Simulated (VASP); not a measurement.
# HoGeF4 (Cmmm) in VASP: further runs

The runs below take HoGeF4 through single point, relaxation of cell and atoms, with PBE.

Program: VASP 6.6.1. These are calculated values, not measurements. Logs are shortened: lines on timing, memory, paths and dates and some standing lists are left out, and cuts for length are marked.

## 1. The cell of the first run

The structure is orthorhombic, space group Cmmm (No. 65). The conventional cell has a = 7.628 Å, b = 10.777 Å, c = 3.445 Å, α = 90.00°, β = 90.00°, γ = 90.00°. Ho (site symmetry mmm) has 6 F at 2.17 Å within 2.9 Å. Within 3.1 Å of Ge (site symmetry mmm) lie 4 F at 2.38 Å. F (site symmetry 2mm) has 1 Ho at 2.17 Å and 2 Ge at 2.38 Å within 2.9 Å. Within 2.9 Å of F (site symmetry m2m) lie 2 Ho at 2.17 Å and 1 F at 2.64 Å.

The cell was generated, and may not be a known phase.

## 2. Single point, PBE

INCAR

```
PREC = Accurate ; ENCUT = 600
EDIFF = 1E-6 ; ISMEAR = 0
SIGMA = 0.1 ; LREAL = F
LASPH = T ; NELM = 200
ALGO = Normal ; ISIF = 2
LWAVE = F ; LCHARG = T
GGA = PE ; LELF = T
LVHAR = T ; NBANDS = 34
GGA_COMPAT = F ; LMAXMIX = 6
```

KPOINTS

```
Automatic mesh
0
Gamma
  4 4 6
```

POSCAR

```
HoGeF4
1.0
    3.8137633312     -5.3887124192      0.0000000000
    3.8137633312      5.3887124192      0.0000000000
    0.0000000000      0.0000000000      3.4452658671
Ho Ge F
1 1 4
Direct
    0.5000000000      0.5000000000      0.5000000000
    0.0000000000      0.0000000000      0.0000000000
    0.2149635527      0.2149635527      0.5000000000
    0.7850364473      0.7850364473      0.5000000000
    0.6227029119      0.3772970881      0.0000000000
    0.3772970881      0.6227029119      0.0000000000
```

Potentials or basis: VASP PAW PBE potentials, release 64 (Ho_3, Ge_d, F), 4f in core.

Run with:

```
$ cat potpaw_PBE.64/Ho_3/POTCAR potpaw_PBE.64/Ge_d/POTCAR potpaw_PBE.64/F/POTCAR > POTCAR
$ mpirun -np 1 vasp_std > vasp.out
```

OUTCAR:

```text
PREC = Accurate
   ENCUT = 600
   EDIFF = 1E-6
   ISMEAR = 0
   LREAL = F
   LASPH = T
   NELM = 200
   ISIF = 2
   GGA = PE

 ion  position               nearest neighbor table
   1  0.500  0.500  0.500-   5 2.17   6 2.17   5 2.17   6 2.17   3 2.17   4 2.17
   2  0.000  0.000  0.000-   3 2.38   4 2.38   3 2.38   4 2.38
   3  0.215  0.215  0.500-   1 2.17   2 2.38   2 2.38
   4  0.785  0.785  0.500-   1 2.17   2 2.38   2 2.38
   5  0.623  0.377  0.000-   1 2.17   1 2.17
   6  0.377  0.623  0.000-   1 2.17   1 2.17

  LATTYP: Found a base centered orthorhombic cell.
 ALAT       =     7.6275266624
 B/A-ratio  =     1.4129645579
 C/A-ratio  =     0.4516884725

  Lattice vectors:

 A1 = (   3.8137633312,  -5.3887124192,   0.0000000000)
 A2 = (   3.8137633312,   5.3887124192,   0.0000000000)
 A3 = (   0.0000000000,   0.0000000000,   3.4452658671)

Analysis of symmetry for initial positions (statically):
=====================================================================
 Subroutine PRICEL returns:
 Original cell was already a primitive cell.

 Routine SETGRP: Setting up the symmetry group for a
 base centered orthorhombic supercell.

 Subroutine GETGRP returns: Found  8 space group operations
 (whereof  8 operations were pure point group operations)
 out of a pool of  8 trial point group operations.

The static configuration has the point symmetry D_2h.

Analysis of symmetry for dynamics (positions and initial velocities):
=====================================================================
 Subroutine PRICEL returns:
 Original cell was already a primitive cell.

 Routine SETGRP: Setting up the symmetry group for a
 base centered orthorhombic supercell.

 Subroutine GETGRP returns: Found  8 space group operations
 (whereof  8 operations were pure point group operations)
 out of a pool of  8 trial point group operations.

The dynamic configuration has the point symmetry D_2h.

 Subroutine INISYM returns: Found  8 space group operations
 (whereof  8 operations are pure point group operations),
 and found     1 'primitive' translations

----------------------------------------------------------------------------------------

                                     Primitive cell

  volume of cell :     141.6092

  direct lattice vectors                    reciprocal lattice vectors
     3.813763331 -5.388712419  0.000000000     0.131104098 -0.092786544  0.000000000
     3.813763331  5.388712419  0.000000000     0.131104098  0.092786544  0.000000000
     0.000000000  0.000000000  3.445265867     0.000000000  0.000000000  0.290253362

  length of vectors
     6.601743125  6.601743125  3.445265867     0.160616397  0.160616397  0.290253362

  position of ions in fractional coordinates (direct lattice)
     0.500000000  0.500000000  0.500000000
     0.000000000  0.000000000  0.000000000
     0.214963553  0.214963553  0.500000000
     0.785036447  0.785036447  0.500000000
     0.622702912  0.377297088  0.000000000
     0.377297088  0.622702912  0.000000000

  ion indices of the primitive-cell ions
   primitive index   ion index
                 1           1
                 2           2
                 3           3
                 4           4
                 5           5
                 6           6

----------------------------------------------------------------------------------------

 KPOINTS: Automatic mesh

Automatic generation of k-mesh.
 Grid dimensions read from file:
 generate k-points for:    4    4    6

 Generating k-lattice:

  Cartesian coordinates                     Fractional coordinates (reciprocal lattice)
     0.032776024 -0.023196636  0.000000000     0.250000000  0.000000000  0.000000000
     0.032776024  0.023196636  0.000000000     0.000000000  0.250000000  0.000000000
     0.000000000  0.000000000  0.048375560     0.000000000  0.000000000  0.166666667

  Length of vectors
     0.040154099  0.040154099  0.048375560

  Shift w.r.t. Gamma in fractional coordinates (k-lattice)
     0.000000000  0.000000000  0.000000000

 Subroutine IBZKPT returns following result:
 ===========================================

 Found     28 irreducible k-points:

 Following reciprocal coordinates:
            Coordinates               Weight
  0.000000  0.000000  0.000000      1.000000
  0.250000  0.000000  0.000000      4.000000
  0.500000  0.000000  0.000000      2.000000
  0.250000  0.250000  0.000000      2.000000
  0.500000  0.250000  0.000000      4.000000
 -0.250000  0.250000  0.000000      2.000000
[... 16 lines left out ...]
  0.250000  0.000000  0.500000      4.000000
  0.500000  0.000000  0.500000      2.000000
 [... further k-points ...]
   k-points           NKPTS =     28   k-points in BZ     NKDIM =     28   number of bands    NBANDS=     34
   number of dos      NEDOS =    301   number of ions     NIONS =      6
   total plane-waves  NPLWV =  81648
   dimension x,y,z NGX =    54 NGY =   54 NGZ =   28
   dimension x,y,z NGXF=   108 NGYF=  108 NGZF=   56
   ions per type =               1   1   4
   NGX,Y,Z   is equivalent  to a cutoff of  13.60, 13.60, 13.51 a.u.
   NGXF,Y,Z  is equivalent  to a cutoff of  27.20, 27.20, 27.02 a.u.
 SYSTEM =  unknown system
   PREC   = accura    normal or accurate (medium, high low for compatibility)
   ISTART =      0    job   : 0-new  1-cont  2-samecut
   ICHARG =      2    charge: 1-file 2-atom 10-const
   ISPIN  =      1    spin polarized calculation?
   LNONCOLLINEAR =      F non collinear calculations
   LSORBIT =      F    spin-orbit coupling
   LASPH  =      T    aspherical Exc in radial PAW
   ENCUT  =  600.0 eV  44.10 Ry    6.64 a.u.  13.19 13.19  6.88*2*pi/ulx,y,z
   NELM   =    200;   NELMIN=  2; NELMDL= -5     # of ELM steps
   EDIFF  = 0.1E-05   stopping-criterion for ELM
   LREAL  =      F    real-space projection
   EDIFFG = 0.1E-04   stopping-criterion for IOM
   NSW    =      0    number of steps for IOM
   IBRION =     -1    ionic relax: 0-MD 1-quasi-New 2-CG
   NFREE  =      0    steps in history (QN), initial steepest desc. (CG)
   ISIF   =      2    stress and relaxation
   ISYM   =      2    0-nonsym 1-usesym 2-fastsym
   POTIM  = 0.5000    time-step for ionic-motion
   TEBEG  =    0.0;   TEEND  =   0.0 temperature during run
   PSTRESS=    0.0 pullay stress
   NELECT =      51.0000    total number of electrons
   NUPDOWN=      -1.0000    fix difference up-down
   EMIN   =  10.00;   EMAX   =-10.00  energy-range for DOS
   EFERMI =   0.00;   METHOD = LEGACY
   ISMEAR =     0;   SIGMA  =   0.10  broadening in eV -4-tet -1-fermi 0-gaus
   EFERMI_NEDOS =   21; number of points for ismear=-14 and -15
   IALGO  =     38    algorithm
   IMIX   =      4    mixing-type and parameters
     AMIX     =   0.40;   BMIX     =  1.00
     AMIX_MAG =   1.60;   BMIX_MAG =  1.00
  volume/ion in A,a.u.               =      23.60       159.27
  Fermi-wavevector in a.u.,A,eV,Ry     =   1.164754  2.201067 18.458385  1.356653
  Thomas-Fermi vector in A             =   2.301289
   LORBIT       =      0    0 simple, 1 ext, 2 COOP (PROOUT), +10 PAW based schemes
   GGA     = PE    functional components
   LHFCALC =     F    Hartree Fock is set to
   AEXX    =    0.0000 exact exchange contribution
   IVDW    =     0    specifies the selected vdW correction
   LEPSILON=     F    determine dielectric tensor
   LRPA    =     F    only Hartree local field effects (RPA)
 non-spin polarized calculation
 Gauss-broadening in eV      SIGMA  =   0.10
  energy-cutoff  :      600.00
  volume of cell :      141.61
 maximum number of plane-waves:      4772
 NGX is ok and might be reduce to    54
   NGX = 27   NGY = 27   NGZ = 13

 number of electron      50.9999996 magnetization

 Free energy of the ion-electron system (eV)
  ---------------------------------------------------
  ext. energy  EPLUGINS =         0.00000000
  ---------------------------------------------------
  free energy    TOTEN  =       -33.35717152 eV

  energy without entropy =      -33.35315865  energy(sigma->0) =      -33.35516509

 E-fermi :   1.1353     XC(G=0):  -7.2923

 val. band max:        1.0636845946   @ k =   0.0000   0.0000   0.1667
 cond. band min:       1.2233422387   @ k =   0.5000   0.5000   0.3333
 fundamental gap:      0.1596576440
 Fermi energy:         1.1353117815

 k-point     1 :       0.0000    0.0000    0.0000
  band No.  band energies     occupation
      1     -25.5760      2.00000
      2     -25.3512      2.00000
      3     -25.1798      2.00000
      4     -25.1624      2.00000
      5     -24.9677      2.00000
      6     -24.9587      2.00000
[... 26 lines left out ...]
     33       6.7255      0.00000
     34       7.4467      0.00000

 k-point     2 :       0.2500    0.0000    0.0000
  band No.  band energies     occupation
      1     -25.5761      2.00000
      2     -25.3819      2.00000
      3     -25.1795      2.00000
      4     -25.1624      2.00000
      5     -24.9677      2.00000
      6     -24.9587      2.00000
[... 26 lines left out ...]
     33       6.1094      0.00000
     34       7.4358      0.00000

 k-point     3 :       0.5000    0.0000    0.0000
  band No.  band energies     occupation
      1     -25.5763      2.00000
      2     -25.4080      2.00000
      3     -25.1793      2.00000
      4     -25.1624      2.00000
      5     -24.9677      2.00000
      6     -24.9587      2.00000
[... 26 lines left out ...]
     33       5.8089      0.00000
     34       7.7244      0.00000
[... 704 lines left out ...]
 k-point    23 :       0.2500    0.0000    0.5000
  band No.  band energies     occupation
      1     -26.2604      2.00000
      2     -25.4180      2.00000
      3     -25.1626      2.00000
      4     -25.1078      2.00000
      5     -24.9669      2.00000
      6     -24.9652      2.00000
[... 26 lines left out ...]
     33       7.2297      0.00000
     34       7.4334      0.00000

 k-point    24 :       0.5000    0.0000    0.5000
  band No.  band energies     occupation
      1     -26.2603      2.00000
      2     -25.3103      2.00000
      3     -25.2550      2.00000
      4     -25.1626      2.00000
      5     -24.9669      2.00000
      6     -24.9652      2.00000
[... 26 lines left out ...]
     33       7.1518      0.00000
     34       7.3895      0.00000

 [... further k-points ...]

------------------------ aborting loop because EDIFF is reached ----------------------------------------

  FORCE on cell =-STRESS in cart. coord.  units (eV):
  Direction    XX          YY          ZZ          XY          YZ          ZX
  --------------------------------------------------------------------------------------
  -------------------------------------------------------------------------------------
  Total        0.4523725      0.3844730      0.7450550     -0.0000000      0.0000000      0.0000000
  in kB        5.1181768      4.3499563      8.4296092     -0.0000000      0.0000000      0.0000000
  external PRESSURE =       5.9659141 kB  Pullay stress =       0.0000000 kB

 VOLUME and BASIS-vectors are now :
 -----------------------------------------------------------------------------
  energy-cutoff  :      600.00
  volume of cell :      141.61
      direct lattice vectors                 reciprocal lattice vectors
     3.813763331 -5.388712419  0.000000000     0.131104098 -0.092786544  0.000000000
     3.813763331  5.388712419  0.000000000     0.131104098  0.092786544  0.000000000
     0.000000000  0.000000000  3.445265867     0.000000000  0.000000000  0.290253362

 POSITION                                       TOTAL-FORCE (eV/Angst)
 -----------------------------------------------------------------------------------
      3.81376      0.00000      1.72263         0.000000     -0.000000     -0.000000
      0.00000      0.00000      0.00000         0.000000     -0.000000     -0.000000
      1.63964      0.00000      1.72263        -0.132955     -0.000000      0.000000
      5.98789      0.00000      1.72263         0.132955     -0.000000     -0.000000
      3.81376     -1.32242      0.00000         0.000000     -0.192465      0.000000
      3.81376      1.32242      0.00000         0.000000      0.192465     -0.000000
 -----------------------------------------------------------------------------------
    total drift:                                0.000000      0.000000      0.000000

  FREE ENERGIE OF THE ION-ELECTRON SYSTEM (eV)
  ---------------------------------------------------
  free  energy   TOTEN  =       -33.3571715240 eV

  energy  without entropy=      -33.3531586535  energy(sigma->0) =      -33.35516509
```

Run time: 4.1 min. Hardware: 1 thread of Intel Xeon 6975P-C (Granite Rapids), shared host; peak memory 0.36 GiB.

What came out:

```
Free energy            : -33.3572 eV
Pressure               : 0.6 GPa
Largest force          : 0.192 eV/Å
Band gap on the k mesh : zero (an odd number of electrons rules out a gap without spin polarisation)
```

Forces in eV/Å, atoms in the order of the input:
```
Ho   0.000  0.000  0.000
Ge   0.000  0.000  0.000
F   -0.133  0.000  0.000
F    0.133  0.000  0.000
F    0.000 -0.192  0.000
F    0.000  0.192  0.000
```

Stress tensor (GPa, compression positive):
```
0.51 0.00 0.00
0.00 0.43 0.00
0.00 0.00 0.84
```

Caveat: spin-orbit coupling is left out, which moves the levels of the heavy elements; the 4f electrons are frozen in the core, so they carry no moment and show no levels; an odd number of electrons without spin polarisation forces a metal; a magnetic or distorted state may lie lower; the run has no spin polarisation.

## 3. Single point, PBE

This run uses another cell than the first one, of 15.26 Å³/atom.

INCAR

```
  PREC = Accurate
  ENCUT = 600
  EDIFF = 1E-6
  ISMEAR = 0
  SIGMA = 0.1
  LREAL = F
  LASPH = T
  NELM = 200
  ALGO = Normal
  ISIF = 2
  LWAVE = F
  LCHARG = T
  GGA = PE
  LELF = T
  LVHAR = T
  NBANDS = 34
  GGA_COMPAT = F
  LMAXMIX = 6
```

KPOINTS is that of step 2.

POSCAR

```
HoGeF4
1.0
    3.6360725900     -3.6830497100      0.0000000000
    3.6360725900      3.6830497100      0.0000000000
    0.0000000000      0.0000000000      3.4179996500
Ho Ge F
1 1 4
Direct
    0.5000000000      0.5000000000      0.5000000000
    0.0000000000      0.0000000000      0.0000000000
    0.1984087400      0.1984087400      0.5000000000
    0.8015912600      0.8015912600      0.5000000000
    0.6976393000      0.3023607000      0.0000000000
    0.3023607000      0.6976393000      0.0000000000
```

Potentials or basis: VASP PAW PBE potentials, release 64 (Ho_3, Ge_d, F), 4f in core.

Run with:

```
$ cat potpaw_PBE.64/Ho_3/POTCAR potpaw_PBE.64/Ge_d/POTCAR potpaw_PBE.64/F/POTCAR > POTCAR
$ mpirun -np 1 vasp_std > vasp.out
```

Run time: 2.5 min. Hardware: 1 thread of Intel Xeon 6975P-C (Granite Rapids), shared host; peak memory 0.27 GiB.

The run converged. Its results:

```yaml
Free_energy: -31.9405 eV
Pressure: 10.2 GPa
Largest_force: 0.844 eV/Å
Band_gap_on_the_k_mesh: zero (an odd number of electrons rules out a gap without spin polarisation)
```

Forces on the atoms (eV/Å):
```
Ho   0.000  0.000  0.000
Ge   0.000  0.000  0.000
F    0.844  0.000  0.000
F   -0.844  0.000  0.000
F    0.000  0.577  0.000
F    0.000 -0.577  0.000
```

Stress tensor (GPa, compression positive):
```
 4.52  0.00  0.00
 0.00 10.66  0.00
 0.00  0.00 15.50
```

Levels at points of the mesh, in eV from the Fermi level:
```
           k point  band 23  band 24  band 25  band 26  band 27  band 28
(0.00, 0.00, 0.00)    -7.85    -7.64    -6.19    -0.28    -0.13     1.33
(0.50, 0.00, 0.00)    -7.94    -7.85    -5.15    -1.01     0.03     0.57
(0.50, 0.50, 0.00)    -8.13    -7.94    -5.79    -0.26     0.07     0.90
(0.00, 0.00, 0.50)    -8.02    -7.87    -4.26    -0.12     0.63     1.00
(0.50, 0.00, 0.50)    -8.12    -7.90    -4.46     0.66     0.84     1.00
(0.50, 0.50, 0.50)    -7.90    -7.90    -4.41     0.43     0.59     0.71
```

Caveat: the stress differs along the axes, from 5 to 15 GPa; spin-orbit coupling is left out, which moves the levels of the heavy elements; the 4f electrons are frozen in the core, so they carry no moment and show no levels; an odd number of electrons without spin polarisation forces a metal; a magnetic or distorted state may lie lower; the run has no spin polarisation. Spin polarisation is off, so any magnetic state and its effect on volume and gap are missing.

[end of part 1 of 2]

The gap in the log of VASP goes by the Fermi energy; the results here count the filled bands.